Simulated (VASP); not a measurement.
# Be3AgRh4 (P-6m2) in VASP: further runs

The runs below take Be3AgRh4 through single point, relaxation of cell and atoms, with PBE.

Everything below comes from runs of VASP 6.6.1. Logs are shortened: lines on timing, memory, paths and dates and some standing lists are left out, and cuts for length are marked.

## 1. The cell of the first run

It takes space group P-6m2 (No. 187, hexagonal). Conventional cell: a = 2.754 Å, b = 2.754 Å, c = 15.134 Å, α = 90.00°, β = 90.00°, γ = 120.00°. Be (site symmetry -6m2) has 6 Rh at 2.34 Å and 6 Be at 2.75 Å within 3.1 Å. Within 3.0 Å of Be (site symmetry 3m) lie 6 Rh at 2.30 to 2.36 Å and 6 Be at 2.75 Å. Ag (site symmetry -6m2) has 6 Ag at 2.75 Å and 6 Rh at 2.91 Å within 3.6 Å. Rh (site symmetry 3m) has 3 Be at 2.30 Å and 6 Rh at 2.75 Å and 3 Ag at 2.91 Å within 3.0 Å. Within 3.1 Å of Rh (site symmetry 3m) lie 6 Be at 2.34 to 2.36 Å and 6 Rh at 2.75 Å.

The cell was generated, and may not be a known phase.

## 2. Single point, PBE

Input file INCAR:

```
PREC = Accurate
ENCUT = 520
EDIFF = 1E-6
ISMEAR = 0
SIGMA = 0.1
LREAL = False
LASPH = True
NELM = 60
ALGO = Fast
ISIF = 2
LWAVE = False
LCHARG = False
GGA = PE
NBANDS = 48
```

Input file KPOINTS:

```
Automatic mesh
0
Gamma
  12 12 2
```

Input file POSCAR:

```
Be3AgRh4
1.0
    2.7535852522      0.0000000000      0.0000000000
   -1.3767926261      2.3846747799      0.0000000000
    0.0000000000      0.0000000000     15.1339096399
Be Ag Rh
3 1 4
Direct
    0.6666666667      0.3333333333      0.5000000000
    0.3333333333      0.6666666667      0.2712621071
    0.3333333333      0.6666666667      0.7287378929
    0.6666666667      0.3333333333      0.0000000000
    0.0000000000      0.0000000000      0.1609945485
    0.0000000000      0.0000000000      0.6135986194
    0.0000000000      0.0000000000      0.3864013806
    0.0000000000      0.0000000000      0.8390054515
```

Potentials or basis: VASP PAW PBE potentials, release 64 (Be, Ag, Rh_pv).

On the command line:

```bash
cat potpaw_PBE.64/Be/POTCAR potpaw_PBE.64/Ag/POTCAR potpaw_PBE.64/Rh_pv/POTCAR > POTCAR
mpirun -np 1 vasp_std > vasp.out
```

OUTCAR:

```text
PREC = Accurate
   ENCUT = 520
   EDIFF = 1E-6
   ISMEAR = 0
   LREAL = False
   LASPH = True
   NELM = 60
   ISIF = 2
   GGA = PE

 ion  position               nearest neighbor table
   1  0.667  0.333  0.500-   6 2.34   7 2.34   6 2.34   7 2.34   6 2.34   7 2.34
   2  0.333  0.667  0.271-   5 2.30   5 2.30   5 2.30   7 2.36   7 2.36   7 2.36
   3  0.333  0.667  0.729-   8 2.30   8 2.30   8 2.30   6 2.36   6 2.36   6 2.36
   4  0.667  0.333  0.000-   5 2.91   8 2.91   5 2.91   8 2.91   5 2.91   8 2.91
   5  0.000  0.000  0.161-   2 2.30   2 2.30   2 2.30   4 2.91   4 2.91   4 2.91
   6  0.000  0.000  0.614-   1 2.34   1 2.34   1 2.34   3 2.36   3 2.36   3 2.36
   7  0.000  0.000  0.386-   1 2.34   1 2.34   1 2.34   2 2.36   2 2.36   2 2.36
   8  0.000  0.000  0.839-   3 2.30   3 2.30   3 2.30   4 2.91   4 2.91   4 2.91

  LATTYP: Found a hexagonal cell.
 ALAT       =     2.7535852522
 C/A-ratio  =     5.4960744825

  Lattice vectors:

 A1 = (   2.7535852522,   0.0000000000,   0.0000000000)
 A2 = (  -1.3767926261,   2.3846747799,   0.0000000000)
 A3 = (   0.0000000000,   0.0000000000,  15.1339096399)

Analysis of symmetry for initial positions (statically):
=====================================================================
 Subroutine PRICEL returns:
 Original cell was already a primitive cell.

 Routine SETGRP: Setting up the symmetry group for a
 hexagonal supercell.

 Subroutine GETGRP returns: Found 12 space group operations
 (whereof 12 operations were pure point group operations)
 out of a pool of 24 trial point group operations.

The static configuration has the point symmetry D_3h.

Analysis of symmetry for dynamics (positions and initial velocities):
=====================================================================
 Subroutine PRICEL returns:
 Original cell was already a primitive cell.

 Routine SETGRP: Setting up the symmetry group for a
 hexagonal supercell.

 Subroutine GETGRP returns: Found 12 space group operations
 (whereof 12 operations were pure point group operations)
 out of a pool of 24 trial point group operations.

The dynamic configuration has the point symmetry D_3h.

 Subroutine INISYM returns: Found 12 space group operations
 (whereof 12 operations are pure point group operations),
 and found     1 'primitive' translations

----------------------------------------------------------------------------------------

                                     Primitive cell

  volume of cell :      99.3754

  direct lattice vectors                    reciprocal lattice vectors
     2.753585252  0.000000000  0.000000000     0.363162898  0.209672197  0.000000000
    -1.376792626  2.384674780  0.000000000     0.000000000  0.419344394  0.000000000
     0.000000000  0.000000000 15.133909640     0.000000000  0.000000000  0.066076779

  length of vectors
     2.753585252  2.753585252 15.133909640     0.419344394  0.419344394  0.066076779

  position of ions in fractional coordinates (direct lattice)
     0.666666667  0.333333333  0.500000000
     0.333333333  0.666666667  0.271262107
     0.333333333  0.666666667  0.728737893
     0.666666667  0.333333333  0.000000000
     0.000000000  0.000000000  0.160994548
     0.000000000  0.000000000  0.613598619
     0.000000000  0.000000000  0.386401381
     0.000000000  0.000000000  0.839005452

  ion indices of the primitive-cell ions
   primitive index   ion index
                 1           1
                 2           2
                 3           3
                 4           4
                 5           5
                 6           6
                 7           7
                 8           8

----------------------------------------------------------------------------------------

 KPOINTS: Automatic mesh

Automatic generation of k-mesh.
 Grid dimensions read from file:
 generate k-points for:   12   12    2

 Generating k-lattice:

  Cartesian coordinates                     Fractional coordinates (reciprocal lattice)
     0.030263575  0.017472683  0.000000000     0.083333333  0.000000000  0.000000000
     0.000000000  0.034945366  0.000000000     0.000000000  0.083333333  0.000000000
     0.000000000  0.000000000  0.033038389     0.000000000  0.000000000  0.500000000

  Length of vectors
     0.034945366  0.034945366  0.033038389

  Shift w.r.t. Gamma in fractional coordinates (k-lattice)
     0.000000000  0.000000000  0.000000000

 Subroutine IBZKPT returns following result:
 ===========================================

 Found     38 irreducible k-points:

 Following reciprocal coordinates:
            Coordinates               Weight
  0.000000  0.000000  0.000000      1.000000
  0.083333 -0.000000  0.000000      6.000000
  0.166667 -0.000000  0.000000      6.000000
  0.250000 -0.000000  0.000000      6.000000
  0.333333 -0.000000  0.000000      6.000000
  0.416667 -0.000000  0.000000      6.000000
[... 16 lines left out ...]
  0.250000 -0.000000  0.500000      6.000000
  0.333333 -0.000000  0.500000      6.000000
 [... further k-points ...]
   k-points           NKPTS =     38   k-points in BZ     NKDIM =     38   number of bands    NBANDS=     48
   number of dos      NEDOS =    301   number of ions     NIONS =      8
   total plane-waves  NPLWV =  48000
   dimension x,y,z NGX =    20 NGY =   20 NGZ =  120
   dimension x,y,z NGXF=    40 NGYF=   40 NGZF=  240
   ions per type =               3   1   4
   NGX,Y,Z   is equivalent  to a cutoff of  12.07, 12.07, 13.18 a.u.
   NGXF,Y,Z  is equivalent  to a cutoff of  24.15, 24.15, 26.36 a.u.
 SYSTEM =  unknown system
   PREC   = accura    normal or accurate (medium, high low for compatibility)
   ISTART =      0    job   : 0-new  1-cont  2-samecut
   ICHARG =      2    charge: 1-file 2-atom 10-const
   ISPIN  =      1    spin polarized calculation?
   LNONCOLLINEAR =      F non collinear calculations
   LSORBIT =      F    spin-orbit coupling
   LASPH  =      T    aspherical Exc in radial PAW
   ENCUT  =  520.0 eV  38.22 Ry    6.18 a.u.   5.12  5.12 28.14*2*pi/ulx,y,z
   NELM   =     60;   NELMIN=  2; NELMDL= -5     # of ELM steps
   EDIFF  = 0.1E-05   stopping-criterion for ELM
   LREAL  =      F    real-space projection
   EDIFFG = 0.1E-04   stopping-criterion for IOM
   NSW    =      0    number of steps for IOM
   IBRION =     -1    ionic relax: 0-MD 1-quasi-New 2-CG
   NFREE  =      0    steps in history (QN), initial steepest desc. (CG)
   ISIF   =      2    stress and relaxation
   ISYM   =      2    0-nonsym 1-usesym 2-fastsym
   POTIM  = 0.5000    time-step for ionic-motion
   TEBEG  =    0.0;   TEEND  =   0.0 temperature during run
   PSTRESS=    0.0 pullay stress
   NELECT =      77.0000    total number of electrons
   NUPDOWN=      -1.0000    fix difference up-down
   EMIN   =  10.00;   EMAX   =-10.00  energy-range for DOS
   EFERMI =   0.00;   METHOD = LEGACY
   ISMEAR =     0;   SIGMA  =   0.10  broadening in eV -4-tet -1-fermi 0-gaus
   EFERMI_NEDOS =   21; number of points for ismear=-14 and -15
   IALGO  =     68    algorithm
   IMIX   =      4    mixing-type and parameters
     AMIX     =   0.40;   BMIX     =  1.00
     AMIX_MAG =   1.60;   BMIX_MAG =  1.00
  volume/ion in A,a.u.               =      12.42        83.83
  Fermi-wavevector in a.u.,A,eV,Ry     =   1.503646  2.841478 30.762090  2.260950
  Thomas-Fermi vector in A             =   2.614729
   LORBIT       =      0    0 simple, 1 ext, 2 COOP (PROOUT), +10 PAW based schemes
   GGA     = PE    functional components
   LHFCALC =     F    Hartree Fock is set to
   AEXX    =    0.0000 exact exchange contribution
   IVDW    =     0    specifies the selected vdW correction
   LEPSILON=     F    determine dielectric tensor
   LRPA    =     F    only Hartree local field effects (RPA)
 non-spin polarized calculation
 RMM-DIIS sequential band-by-band and
 Gauss-broadening in eV      SIGMA  =   0.10
  energy-cutoff  :      520.00
  volume of cell :       99.38
 maximum number of plane-waves:      2697
   NGX = 11   NGY = 11   NGZ = 57

 number of electron      76.9999996 magnetization

 Free energy of the ion-electron system (eV)
  ---------------------------------------------------
  ext. energy  EPLUGINS =         0.00000000
  ---------------------------------------------------
  free energy    TOTEN  =       -45.25494300 eV

  energy without entropy =      -45.23063600  energy(sigma->0) =      -45.24278950

 E-fermi :   8.9964     XC(G=0): -12.6093

 val. band max:        8.9660135233   @ k =   0.3333  -0.0000   0.0000
 cond. band min:       9.0270352088   @ k =   0.4167   0.0833   0.0000
 fundamental gap:      0.0610216856
 Fermi energy:         8.9963858062

 k-point     1 :       0.0000    0.0000    0.0000
  band No.  band energies     occupation
      1     -36.9311      2.00000
      2     -36.9161      2.00000
      3     -36.8711      2.00000
      4     -36.8711      2.00000
      5     -36.8702      2.00000
      6     -36.8702      2.00000
[... 40 lines left out ...]
     47      19.9566      0.00000
     48      19.9671      0.00000

 k-point     2 :       0.0833   -0.0000    0.0000
  band No.  band energies     occupation
      1     -36.9266      2.00000
      2     -36.9118      2.00000
      3     -36.9018      2.00000
      4     -36.9009      2.00000
      5     -36.8784      2.00000
      6     -36.8776      2.00000
[... 40 lines left out ...]
     47      19.4798      0.00000
     48      19.8600      0.00000

 k-point     3 :       0.1667   -0.0000    0.0000
  band No.  band energies     occupation
      1     -36.9852      2.00000
      2     -36.9842      2.00000
      3     -36.9146      2.00000
      4     -36.8998      2.00000
      5     -36.8985      2.00000
      6     -36.8975      2.00000
[... 40 lines left out ...]
     47      18.2510      0.00000
     48      18.7629      0.00000

 k-point     4 :       0.2500   -0.0000    0.0000
  band No.  band energies     occupation
      1     -37.0978      2.00000
      2     -37.0968      2.00000
      3     -37.0005      2.00000
      4     -37.0005      2.00000
      5     -36.9257      2.00000
      6     -36.9248      2.00000
[... 958 lines left out ...]
     47      18.2076      0.00000
     48      19.1618      0.00000

 k-point    23 :       0.2500   -0.0000    0.5000
  band No.  band energies     occupation
      1     -37.0978      2.00000
      2     -37.0968      2.00000
      3     -37.0005      2.00000
      4     -37.0005      2.00000
      5     -36.9257      2.00000
      6     -36.9247      2.00000
[... 40 lines left out ...]
     47      17.0067      0.00000
     48      17.6971      0.00000

 k-point    24 :       0.3333   -0.0000    0.5000
  band No.  band energies     occupation
      1     -37.2091      2.00000
      2     -37.2080      2.00000
      3     -37.1110      2.00000
      4     -37.1110      2.00000
      5     -36.9529      2.00000
      6     -36.9518      2.00000
[... 40 lines left out ...]
     47      16.0684      0.00000
     48      16.6452      0.00000

 [... further k-points ...]

------------------------ aborting loop because EDIFF is reached ----------------------------------------

  FORCE on cell =-STRESS in cart. coord.  units (eV):
  Direction    XX          YY          ZZ          XY          YZ          ZX
  --------------------------------------------------------------------------------------
  -------------------------------------------------------------------------------------
  Total        0.0231168      0.0231168      0.0517716     -0.0000000      0.0000000      0.0000000
  in kB        0.3727003      0.3727003      0.8346858     -0.0000000      0.0000000      0.0000000
  external PRESSURE =       0.5266955 kB  Pullay stress =       0.0000000 kB

 VOLUME and BASIS-vectors are now :
 -----------------------------------------------------------------------------
  energy-cutoff  :      520.00
  volume of cell :       99.38
      direct lattice vectors                 reciprocal lattice vectors
     2.753585252  0.000000000  0.000000000     0.363162898  0.209672197  0.000000000
    -1.376792626  2.384674780  0.000000000     0.000000000  0.419344394  0.000000000
     0.000000000  0.000000000 15.133909640     0.000000000  0.000000000  0.066076779

 POSITION                                       TOTAL-FORCE (eV/Angst)
 -----------------------------------------------------------------------------------
      1.37679      0.79489      7.56695        -0.000000     -0.000000      0.000000
     -0.00000      1.58978      4.10526        -0.000000     -0.000000      0.009749
     -0.00000      1.58978     11.02865         0.000000     -0.000000     -0.009749
      1.37679      0.79489      0.00000         0.000000     -0.000000      0.000000
      0.00000      0.00000      2.43648        -0.000000     -0.000000     -0.022025
      0.00000      0.00000      9.28615        -0.000000      0.000000     -0.000846
      0.00000      0.00000      5.84776        -0.000000      0.000000      0.000846
      0.00000      0.00000     12.69743        -0.000000      0.000000      0.022025
 -----------------------------------------------------------------------------------
    total drift:                                0.000000     -0.000000      0.000000

  FREE ENERGIE OF THE ION-ELECTRON SYSTEM (eV)
  ---------------------------------------------------
  free  energy   TOTEN  =       -45.2549429952 eV

  energy  without entropy=      -45.2306359991  energy(sigma->0) =      -45.24278950
```

Run time: 2.7 min. Hardware: 1 thread of AMD EPYC 7R13 (Zen 3), shared host; peak memory 0.28 GiB.

Results:

* Free energy: -45.2549 eV
* Pressure: 0.1 GPa
* Largest force: 0.022 eV/Å
* Band gap on the k mesh: zero (an odd number of electrons rules out a gap without spin polarisation)

Forces in eV/Å, atoms in the order of the input:
```
Be   0.000  0.000  0.000
Be   0.000  0.000  0.010
Be   0.000  0.000 -0.010
Ag   0.000  0.000  0.000
Rh   0.000  0.000 -0.022
Rh   0.000  0.000 -0.001
Rh   0.000  0.000  0.001
Rh   0.000  0.000  0.022
```

## 3. Single point, PBE

Input file INCAR:

```
SYSTEM = Be3AgRh4
PREC     = Accurate       ! precision mode
ENCUT    = 520            ! plane-wave cutoff, eV
EDIFF    = 1E-6           ! SCF threshold, eV
ISMEAR   = 0              ! smearing method
SIGMA    = 0.2            ! smearing width, eV
LREAL    = .FALSE.        ! projectors in reciprocal space
LASPH    = .TRUE.         ! aspherical terms in the spheres
NELM     = 80             ! most SCF steps
ALGO     = Fast           ! electronic algorithm
ISIF     = 2              ! what is computed and relaxed
LWAVE    = .FALSE.        ! write WAVECAR
LCHARG   = .FALSE.        ! write CHGCAR
GGA      = PE             ! functional
NBANDS   = 48             ! bands
```

Input file KPOINTS:

```
Automatic mesh
0
G
  12 12 2
  0 0 0
```

Changes to POSCAR since step 2:

```diff
@@ -12,5 +12,5 @@
     0.6666666667      0.3333333333      0.0000000000
-    0.0000000000      0.0000000000      0.1609945485
+    1.0000000000      1.0000000000      0.1609945485
     0.0000000000      0.0000000000      0.6135986194
-    0.0000000000      0.0000000000      0.3864013806
+    1.0000000000      1.0000000000      0.3864013806
     0.0000000000      0.0000000000      0.8390054515
```

Potentials or basis: VASP PAW PBE potentials, release 64 (Be, Ag, Rh_pv).

On the command line:

```bash
cat potpaw_PBE.64/Be/POTCAR potpaw_PBE.64/Ag/POTCAR potpaw_PBE.64/Rh_pv/POTCAR > POTCAR
mpirun -np 1 vasp_std > vasp.out
```

It took 2.8 min on 1 thread of AMD EPYC 7R13 (Zen 3), shared host; peak memory 0.28 GiB.

It converged, with:

* Free energy: -45.2922 eV
* Pressure: 0.1 GPa
* Largest force: 0.015 eV/Å
* Band gap on the k mesh: zero (an odd number of electrons rules out a gap without spin polarisation)

Forces in eV/Å, atoms in the order of the input:
```
Be   0.000  0.000  0.000
Be   0.000  0.000 -0.009
Be   0.000  0.000  0.009
Ag   0.000  0.000  0.000
Rh   0.000  0.000 -0.015
Rh   0.000  0.000 -0.002
Rh   0.000  0.000  0.002
Rh   0.000  0.000  0.015
```

Stress tensor (GPa, compression positive):
```
0.04 0.00 0.00
0.00 0.04 0.00
0.00 0.00 0.23
```

Levels at points of the mesh, in eV from the Fermi level:
```
           k point  band 33  band 34  band 35  band 36  band 37  band 38  band 39  band 40  band 41  band 42
(0.00, 0.00, 0.00)    -2.02    -2.00    -0.65    -0.65    -0.46    -0.46    -0.42    -0.17    -0.17    -0.13
(0.50, 0.00, 0.00)    -0.65    -0.29     0.14     0.27     0.87     0.88     1.01     1.01     1.36     1.53
(0.00, 0.00, 0.50)    -2.02    -1.90    -0.86    -0.65    -0.65    -0.46    -0.46    -0.16    -0.16    -0.14
(0.50, 0.00, 0.50)    -0.75    -0.72     0.13     0.87     0.88     1.01     1.01     1.05     1.22     1.31
```

(Part 1 of 2 ends here.)

The gap in the log of VASP goes by the Fermi energy; the results here count the filled bands.